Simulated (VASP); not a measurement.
# Mg2FeH6 (Fm-3m) in VASP: further runs

The runs below take Mg2FeH6 through single point, relaxation of the atoms, with LDA.

All numbers are computed with VASP 6.6.1; they aren't measurements. Logs are shortened: lines on timing, memory, paths and dates and some standing lists are left out, and cuts for length are marked.

### 1 The cell of the first run

Symmetry: Fm-3m, No. 225, cubic system. The conventional cell has a = 6.430 Å, b = 6.430 Å, c = 6.430 Å, α = 90.00°, β = 90.00°, γ = 90.00°. Mg (site symmetry -43m) has 12 H at 2.27 Å and 4 Fe at 2.78 Å within 3.0 Å. Within 2.1 Å of Fe (site symmetry m-3m) lie 6 H at 1.56 Å. Within 2.1 Å of H (site symmetry 4mm) lie 1 Fe at 1.56 Å.

### 2 Single point, LDA

The input, INCAR:

```
SYSTEM = Mg2FeH6
  PREC = Accurate
  ENCUT = 600
  EDIFF = 1E-6
  ISMEAR = 0
  SIGMA = 0.02
  LREAL = .False.
  LASPH = .True.
  NELM = 120
  ALGO = Normal
  ISIF = 2
  LWAVE = .False.
  LCHARG = .False.
  GGA = CA
  NBANDS = 19
  GGA_COMPAT = .False.
```

The input, KPOINTS:

```
regular mesh
0
Gamma
  8 8 8
  0 0 0
```

The input, POSCAR:

```
Mg2FeH6
1.0
    0.0000000000      3.2150000000      3.2150000000
    3.2150000000      0.0000000000      3.2150000000
    3.2150000000      3.2150000000      0.0000000000
Mg Fe H
2 1 6
Direct
    0.2500000000      0.2500000000      0.2500000000
    0.7500000000      0.7500000000      0.7500000000
    0.0000000000      0.0000000000      0.0000000000
    0.7580000000      0.2420000000      0.2420000000
    0.2420000000      0.7580000000      0.2420000000
    0.2420000000      0.7580000000      0.7580000000
    0.7580000000      0.2420000000      0.7580000000
    0.2420000000      0.2420000000      0.7580000000
    0.7580000000      0.7580000000      0.2420000000
```

Potentials or basis: VASP PAW LDA potentials, release 64 (Mg, Fe, H).

Run with:

```console
$ cat potpaw_LDA.64/Mg/POTCAR potpaw_LDA.64/Fe/POTCAR potpaw_LDA.64/H/POTCAR > POTCAR
$ mpirun -np 1 vasp_std > vasp.out
```

OUTCAR:

```text
SYSTEM = Mg2FeH6
   PREC = Accurate
   ENCUT = 600
   EDIFF = 1E-6
   ISMEAR = 0
   LREAL = .False.
   LASPH = .True.
   NELM = 120
   ISIF = 2
   GGA = CA

 ion  position               nearest neighbor table
   1  0.250  0.250  0.250-   3 2.78   3 2.78   3 2.78   3 2.78   2 3.21   2 3.21   2 3.21   2 3.21
                             2 3.21   2 3.21
   2  0.750  0.750  0.750-   3 2.78   3 2.78   3 2.78   3 2.78   1 3.21   1 3.21   1 3.21   1 3.21
                             1 3.21   1 3.21
   3  0.000  0.000  0.000-   4 1.56   5 1.56   6 1.56   7 1.56   8 1.56   9 1.56   2 2.78   2 2.78
                             1 2.78   2 2.78   2 2.78   1 2.78   1 2.78   1 2.78
   4  0.758  0.242  0.242-   3 1.56
   5  0.242  0.758  0.242-   3 1.56
   6  0.242  0.758  0.758-   3 1.56
   7  0.758  0.242  0.758-   3 1.56
   8  0.242  0.242  0.758-   3 1.56
   9  0.758  0.758  0.242-   3 1.56

  LATTYP: Found a face centered cubic cell.
 ALAT       =     6.4300000000

  Lattice vectors:

 A1 = (   0.0000000000,   3.2150000000,   3.2150000000)
 A2 = (   3.2150000000,   0.0000000000,   3.2150000000)
 A3 = (   3.2150000000,   3.2150000000,   0.0000000000)

Analysis of symmetry for initial positions (statically):
=====================================================================
 Subroutine PRICEL returns:
 Original cell was already a primitive cell.

 Routine SETGRP: Setting up the symmetry group for a
 face centered cubic supercell.

 Subroutine GETGRP returns: Found 48 space group operations
 (whereof 48 operations were pure point group operations)
 out of a pool of 48 trial point group operations.

The static configuration has the point symmetry O_h .

Analysis of symmetry for dynamics (positions and initial velocities):
=====================================================================
 Subroutine PRICEL returns:
 Original cell was already a primitive cell.

 Routine SETGRP: Setting up the symmetry group for a
 face centered cubic supercell.

 Subroutine GETGRP returns: Found 48 space group operations
 (whereof 48 operations were pure point group operations)
 out of a pool of 48 trial point group operations.

The dynamic configuration has the point symmetry O_h .

 Subroutine INISYM returns: Found 48 space group operations
 (whereof 48 operations are pure point group operations),
 and found     1 'primitive' translations

----------------------------------------------------------------------------------------

                                     Primitive cell

  volume of cell :      66.4619

  direct lattice vectors                    reciprocal lattice vectors
     0.000000000  3.215000000  3.215000000    -0.155520995  0.155520995  0.155520995
     3.215000000  0.000000000  3.215000000     0.155520995 -0.155520995  0.155520995
     3.215000000  3.215000000  0.000000000     0.155520995  0.155520995 -0.155520995

  length of vectors
     4.546696603  4.546696603  4.546696603     0.269370266  0.269370266  0.269370266

  position of ions in fractional coordinates (direct lattice)
     0.250000000  0.250000000  0.250000000
     0.750000000  0.750000000  0.750000000
     0.000000000  0.000000000  0.000000000
     0.758000000  0.242000000  0.242000000
     0.242000000  0.758000000  0.242000000
     0.242000000  0.758000000  0.758000000
     0.758000000  0.242000000  0.758000000
     0.242000000  0.242000000  0.758000000
     0.758000000  0.758000000  0.242000000

  ion indices of the primitive-cell ions
   primitive index   ion index
                 1           1
                 2           2
                 3           3
                 4           4
                 5           5
                 6           6
                 7           7
                 8           8
                 9           9

----------------------------------------------------------------------------------------

 KPOINTS: regular mesh

Automatic generation of k-mesh.
 Grid dimensions read from file:
 generate k-points for:    8    8    8

 Generating k-lattice:

  Cartesian coordinates                     Fractional coordinates (reciprocal lattice)
    -0.019440124  0.019440124  0.019440124     0.125000000  0.000000000  0.000000000
     0.019440124 -0.019440124  0.019440124     0.000000000  0.125000000  0.000000000
     0.019440124  0.019440124 -0.019440124     0.000000000  0.000000000  0.125000000

  Length of vectors
     0.033671283  0.033671283  0.033671283

  Shift w.r.t. Gamma in fractional coordinates (k-lattice)
     0.000000000  0.000000000  0.000000000

 Subroutine IBZKPT returns following result:
 ===========================================

 Found     29 irreducible k-points:

 Following reciprocal coordinates:
            Coordinates               Weight
  0.000000  0.000000  0.000000      1.000000
  0.125000  0.000000  0.000000      8.000000
  0.250000  0.000000  0.000000      8.000000
  0.375000  0.000000  0.000000      8.000000
[... 77 lines left out ...]
 Fermi energy:         2.2666444528

 k-point     1 :       0.0000    0.0000    0.0000
  band No.  band energies     occupation
      1      -7.2540      2.00000
      2      -1.0952      2.00000
      3      -1.0952      2.00000
      4       0.0230      2.00000
      5       0.0230      2.00000
      6       0.0230      2.00000
[... 11 lines left out ...]
     18       8.9454      0.00000
     19       8.9454      0.00000

 k-point     2 :       0.1250    0.0000    0.0000
  band No.  band energies     occupation
      1      -7.0938      2.00000
      2      -1.1919      2.00000
      3      -1.1919      2.00000
      4      -0.6447      2.00000
      5       0.0595      2.00000
      6       0.0595      2.00000
[... 11 lines left out ...]
     18       9.8460      0.00000
     19       9.8460      0.00000

 k-point     3 :       0.2500    0.0000    0.0000
  band No.  band energies     occupation
      1      -6.6197      2.00000
      2      -1.9710      2.00000
      3      -1.3919      2.00000
      4      -1.3919      2.00000
      5       0.1542      2.00000
      6       0.1542      2.00000
[... 11 lines left out ...]
     18      11.3515      0.00000
     19      11.6576      0.00000

 k-point     4 :       0.3750    0.0000    0.0000
  band No.  band energies     occupation
      1      -5.8604      2.00000
      2      -3.3690      2.00000
      3      -1.5597      2.00000
      4      -1.5597      2.00000
      5       0.2625      2.00000
      6       0.2625      2.00000
[... 11 lines left out ...]
     18      11.7310      0.00000
     19      13.9914      0.00000

 k-point     5 :       0.5000    0.0000    0.0000
  band No.  band energies     occupation
      1      -5.1211      2.00000
      2      -4.3374      2.00000
      3      -1.6225      2.00000
      4      -1.6225      2.00000
      5       0.3128      2.00000
      6       0.3128      2.00000
[... 11 lines left out ...]
     18      12.4499      0.00000
     19      14.2920      0.00000
[... 334 lines left out ...]
      2      -3.2109      2.00000
      3      -2.2777      2.00000
      4      -1.3907      2.00000
      5      -1.3907      2.00000
      6      -0.7352      2.00000
[... 11 lines left out ...]
     18      12.1456      0.00000
     19      13.1800      0.00000

 k-point    22 :       0.3750    0.2500    0.1250
  band No.  band energies     occupation
      1      -6.2111      2.00000
      2      -2.2291      2.00000
      3      -1.5937      2.00000
      4      -1.2755      2.00000
      5      -0.8852      2.00000
      6       0.1541      2.00000
[... 11 lines left out ...]
     18      12.0516      0.00000
     19      12.5281      0.00000

 k-point    23 :       0.5000    0.2500    0.1250
  band No.  band energies     occupation
      1      -5.4742      2.00000
      2      -3.1893      2.00000
      3      -1.8771      2.00000
      4      -1.6819      2.00000
      5      -0.8078      2.00000
      6       0.1360      2.00000
[... 11 lines left out ...]
     18      12.3258      0.00000
     19      13.4005      0.00000

 k-point    24 :      -0.3750    0.2500    0.1250
  band No.  band energies     occupation
      1      -4.7526      2.00000
      2      -4.0631      2.00000
      3      -1.9811      2.00000
      4      -1.7688      2.00000
      5      -0.7603      2.00000
      6       0.0945      2.00000
[... 11 lines left out ...]
     18      14.1728      0.00000
     19      14.3434      0.00000

 [... further k-points ...]

------------------------ aborting loop because EDIFF is reached ----------------------------------------

  FORCE on cell =-STRESS in cart. coord.  units (eV):
  Direction    XX          YY          ZZ          XY          YZ          ZX
  --------------------------------------------------------------------------------------
  -------------------------------------------------------------------------------------
  Total       -2.7036016     -2.7036016     -2.7036016     -0.0000000      0.0000000     -0.0000000
  in kB      -65.1748957    -65.1748957    -65.1748957     -0.0000000      0.0000000     -0.0000000
  external PRESSURE =     -65.1748957 kB  Pullay stress =       0.0000000 kB

 VOLUME and BASIS-vectors are now :
 -----------------------------------------------------------------------------
  energy-cutoff  :      600.00
  volume of cell :       66.46
      direct lattice vectors                 reciprocal lattice vectors
     0.000000000  3.215000000  3.215000000    -0.155520995  0.155520995  0.155520995
     3.215000000  0.000000000  3.215000000     0.155520995 -0.155520995  0.155520995
     3.215000000  3.215000000  0.000000000     0.155520995  0.155520995 -0.155520995

 POSITION                                       TOTAL-FORCE (eV/Angst)
 -----------------------------------------------------------------------------------
      1.60750      1.60750      1.60750        -0.000000      0.000000     -0.000000
      4.82250      4.82250      4.82250        -0.000000      0.000000     -0.000000
      0.00000      0.00000      0.00000        -0.000000      0.000000     -0.000000
      1.55606      3.21500      3.21500        -0.065590      0.000000     -0.000000
      3.21500      1.55606      3.21500        -0.000000     -0.065590     -0.000000
      4.87394      3.21500      3.21500         0.065590      0.000000     -0.000000
      3.21500      4.87394      3.21500        -0.000000      0.065590     -0.000000
      3.21500      3.21500      1.55606        -0.000000      0.000000     -0.065590
      3.21500      3.21500      4.87394        -0.000000      0.000000      0.065590
 -----------------------------------------------------------------------------------
    total drift:                               -0.000000      0.000000     -0.000000

  FREE ENERGIE OF THE ION-ELECTRON SYSTEM (eV)
  ---------------------------------------------------
  free  energy   TOTEN  =       -37.5114419856 eV

  energy  without entropy=      -37.5114419856  energy(sigma->0) =      -37.51144199
```

Run time: 58 s. Hardware: 1 thread of Intel Xeon (Emerald Rapids), shared host; peak memory 0.2 GiB.

Results:

* Free energy: -37.5114 eV
* Pressure: -6.5 GPa
* Largest force: 0.066 eV/Å
* Band gap on the k mesh: 1.70 eV

Forces on the atoms (eV/Å):
```
Mg   0.000  0.000  0.000
Mg   0.000  0.000  0.000
Fe   0.000  0.000  0.000
H   -0.066  0.000  0.000
H    0.000 -0.066  0.000
H    0.066  0.000  0.000
H    0.000  0.066  0.000
H    0.000  0.000 -0.066
H    0.000  0.000  0.066
```

Caveat: the cell stands under tension. Expect the measured gap to be larger: semilocal functionals such as LDA lack the derivative discontinuity.

### 3 Single point, LDA

The input, INCAR:

```
SYSTEM = Mg2FeH6
PREC = Accurate ; ENCUT = 600
EDIFF = 1E-6 ; ISMEAR = 0
SIGMA = 0.02 ; LREAL = .False.
LASPH = .True. ; NELM = 120
ALGO = Normal ; ISIF = 2
LWAVE = .False. ; LCHARG = .False.
GGA = CA ; NBANDS = 19
GGA_COMPAT = .False.
```

KPOINTS is that of step 2.

The input, POSCAR:

```
Mg2FeH6
1.0
    0.0000000000      3.2150000000      3.2150000000
    3.2150000000      0.0000000000      3.2150000000
    3.2150000000      3.2150000000      0.0000000000
Mg Fe H
2 1 6
Direct
    0.2500000000      0.2500000000      0.2500000000
    0.7500000000      0.7500000000      0.7500000000
    0.0000000000      0.0000000000      0.0000000000
    0.7591477068      0.2408522932      0.2408522932
    0.2408522932      0.7591477068      0.2408522932
    0.2408522932      0.7591477068      0.7591477068
    0.7591477068      0.2408522932      0.7591477068
    0.2408522932      0.2408522932      0.7591477068
    0.7591477068      0.7591477068      0.2408522932
```

Potentials or basis: VASP PAW LDA potentials, release 64 (Mg, Fe, H).

Run with:

```console
$ cat potpaw_LDA.64/Mg/POTCAR potpaw_LDA.64/Fe/POTCAR potpaw_LDA.64/H/POTCAR > POTCAR
$ mpirun -np 1 vasp_std > vasp.out
```

It took 59 s on 1 thread of Intel Xeon (Emerald Rapids), shared host; peak memory 0.2 GiB.

Results (log left out):

```
Free energy            : -37.5122 eV
Pressure               : -6.0 GPa
Largest force          : 0.033 eV/Å
Band gap on the k mesh : 1.72 eV
```

Forces in eV/Å, atoms in the order of the input:
```
Mg   0.000  0.000  0.000
Mg   0.000  0.000  0.000
Fe   0.000  0.000  0.000
H    0.033  0.000  0.000
H    0.000  0.033  0.000
H   -0.033  0.000  0.000
H    0.000 -0.033  0.000
H    0.000  0.000  0.033
H    0.000  0.000 -0.033
```

Levels at points of the mesh, in eV from the valence-band top:
```tsv
k point	band 7	band 8	band 9	band 10	band 11	band 12
(0.00, 0.00, 0.00)	-0.74	-0.74	-0.74	5.11	5.11	5.11
(0.50, 0.00, 0.00)	-0.50	-0.28	-0.28	3.38	3.38	3.85
(0.50, 0.50, 0.00)	-1.42	0.00	0.00	1.72	3.58	6.27
```

Caveat: the cell stands under tension.

### 4 Single point, LDA, collinear spin, ferromagnetic start

The input, INCAR:

```
SYSTEM = Mg2FeH6
ALGO = Normal
EDIFF = 1E-6
ENCUT = 600
GGA_COMPAT = .FALSE.
ISIF = 2
ISMEAR = 0
ISPIN = 2
LASPH = .TRUE.
LCHARG = .FALSE.
LMAXMIX = 4
LORBIT = 11
LREAL = .FALSE.
LWAVE = .FALSE.
MAGMOM = 0 0 4 0 0 0 0 0 0
NBANDS = 23
NELM = 200
PREC = Accurate
SIGMA = 0.1
```

The input, KPOINTS:

```
k-points
0
G
  6 6 6
  0 0 0
```

The input, POSCAR:

```
Mg2FeH6
1.0
    0.0000000000      3.2150000000      3.2150000000
    3.2150000000      0.0000000000      3.2150000000
    3.2150000000      3.2150000000      0.0000000000
Mg Fe H
2 1 6
Direct
    0.2500000000      0.2500000000      0.2500000000
    0.7500000000      0.7500000000      0.7500000000
    0.0000000000      0.0000000000      0.0000000000
    0.7580000000      0.2420000000      0.2420000000
    0.2420000000      0.7580000000      0.2420000000
    0.2420000000      0.7580000000      0.7580000000
    0.7580000000      0.2420000000      0.7580000000
    0.2420000000      0.2420000000      0.7580000000
    0.7580000000      0.7580000000      0.2420000000
```

Run with:

```console
$ cat potpaw_LDA.64/Mg/POTCAR potpaw_LDA.64/Fe/POTCAR potpaw_LDA.64/H/POTCAR > POTCAR
$ mpirun -np 1 vasp_std > vasp.out
```

Wall time 76 s (1 thread of Intel Xeon (Emerald Rapids), shared host); peak memory 0.22 GiB.

Results (log left out):

```
Free energy                                           : -37.5114 eV
Pressure                                              : -6.5 GPa
Largest force                                         : 0.066 eV/Å
Band gap on the k mesh                                : 1.70 eV
Net moment                                            : 0.00 μB per cell
Valence electrons inside the program's atomic spheres : Mg 0.33; Fe 8.08; H 0.55
```

Forces on the atoms (eV/Å):
```
Mg   0.000  0.000  0.000
Mg   0.000  0.000  0.000
Fe   0.000  0.000  0.000
H   -0.066  0.000  0.000
H    0.000 -0.066  0.000
H    0.066  0.000  0.000
H    0.000  0.066  0.000
H    0.000  0.000 -0.066
H    0.000  0.000  0.066
```

Levels at points of the mesh, in eV from the valence-band top:
Spin up:
```csv
k point,band 6,band 7,band 8,band 9,band 10,band 11,band 12,band 13
"(0.00, 0.00, 0.00)",-2.09,-0.74,-0.74,-0.74,5.10,5.10,5.10,5.21
"(0.50, 0.00, 0.00)",-1.80,-0.50,-0.28,-0.28,3.34,3.34,3.82,4.82
"(0.50, 0.50, 0.00)",-2.85,-1.42,0.00,0.00,1.70,3.57,6.22,7.68
```
Spin down:
| k point | band 5 | band 6 | band 7 | band 8 | band 9 | band 10 | band 11 | band 12 | band 13 | band 14 |
| --- | --- | --- | --- | --- | --- | --- | --- | --- | --- | --- |
| (0.00, 0.00, 0.00) | -2.09 | -2.09 | -0.74 | -0.74 | -0.74 | 5.10 | 5.10 | 5.10 | 5.21 | 5.21 |
| (0.50, 0.00, 0.00) | -1.80 | -1.80 | -0.50 | -0.28 | -0.28 | 3.34 | 3.34 | 3.82 | 4.82 | 7.24 |
| (0.50, 0.50, 0.00) | -3.51 | -2.85 | -1.42 | 0.00 | 0.00 | 1.70 | 3.57 | 6.22 | 7.68 | 9.12 |

Caveat: the cell stands under tension; the moments typed at the start vanished in this run. A k mesh can miss the band edges.

### 5 Relaxation of the atoms, LDA

The input, INCAR:

```
PREC = Accurate
ENCUT = 520
EDIFF = 1E-7
ISMEAR = 0
SIGMA = 0.02
LREAL = False
LASPH = True
NELM = 120
ALGO = Normal
ISIF = 2
LWAVE = False
LCHARG = False
GGA = CA
IBRION = 2
NSW = 60
EDIFFG = -0.01
GGA_COMPAT = False
NELMIN = 4
```

The input, KPOINTS:

```
regular mesh
0
Gamma
  8 8 8
```

POSCAR is that of step 4.

Run with:

```console
$ cat potpaw_LDA.64/Mg/POTCAR potpaw_LDA.64/Fe/POTCAR potpaw_LDA.64/H/POTCAR > POTCAR
$ mpirun -np 1 vasp_std > vasp.out
```

It took 75 s on 1 thread of Intel Xeon (Emerald Rapids), shared host; peak memory 0.19 GiB.

It converged, with:

```
Free energy               : -37.5094 eV
Energy gained by relaxing : 0.1 meV/atom
Ionic steps               : 3
Pressure after relaxing   : -6.2 GPa
Band gap on the k mesh    : 1.71 eV
```

Step by step:
```tsv
step	energy change (eV)	largest force (eV/Å)	pressure (GPa)
1	0.0000	0.0643	-6.60
2	-0.0008	0.0230	-6.37
3	-0.0009	0.0003	-6.25
```

Final structure:
```
Mg Fe H
1.0
     0.00000    3.21500    3.21500
     3.21500    0.00000    3.21500
     3.21500    3.21500    0.00000
Mg Fe H
2 1 6
Direct
  0.25000 0.25000 0.25000
  0.75000 0.75000 0.75000
  0.00000 0.00000 0.00000
  0.75875 0.24125 0.24125
  0.24125 0.75875 0.24125
  0.24125 0.75875 0.75875
  0.75875 0.24125 0.75875
  0.24125 0.24125 0.75875
  0.75875 0.75875 0.24125
```

Levels at points of the mesh, in eV from the valence-band top:
```tsv
k point	band 6	band 7	band 8	band 9	band 10	band 11	band 12	band 13
(0.00, 0.00, 0.00)	-2.09	-0.74	-0.74	-0.74	5.11	5.11	5.11	5.23
(0.50, 0.00, 0.00)	-1.81	-0.50	-0.28	-0.28	3.37	3.37	3.84	4.81
(0.50, 0.50, 0.00)	-2.87	-1.42	0.00	0.00	1.71	3.58	6.25	7.68
```

A k mesh can miss the band edges. Spin polarisation is off, so any magnetic state and its effect on volume and gap are missing.

### 6 Summary

| task | cell | cutoff (eV) | gap on the mesh (eV) | pressure (GPa) | largest force (eV/Å) |
| --- | --- | --- | --- | --- | --- |
| single point | as given, atomic positions A | 600 | 1.70 | -6.5 | 0.07 |
| single point | as given, atomic positions B | 600 | 1.72 | -6.0 | 0.03 |
| relaxation of the atoms | atoms relaxed, atomic positions A | 520 | 1.71 | -6.2 | - |

Alike in all rows: level LDA; potentials or basis VASP PAW LDA potentials, release 64 (Mg, Fe, H); no spin polarisation; k mesh 8 × 8 × 8; smearing gaussian 0.02 eV.

Caveats: the cell stands under tension (at least some runs).

Absolute energies hang on the potentials; compare differences alone.
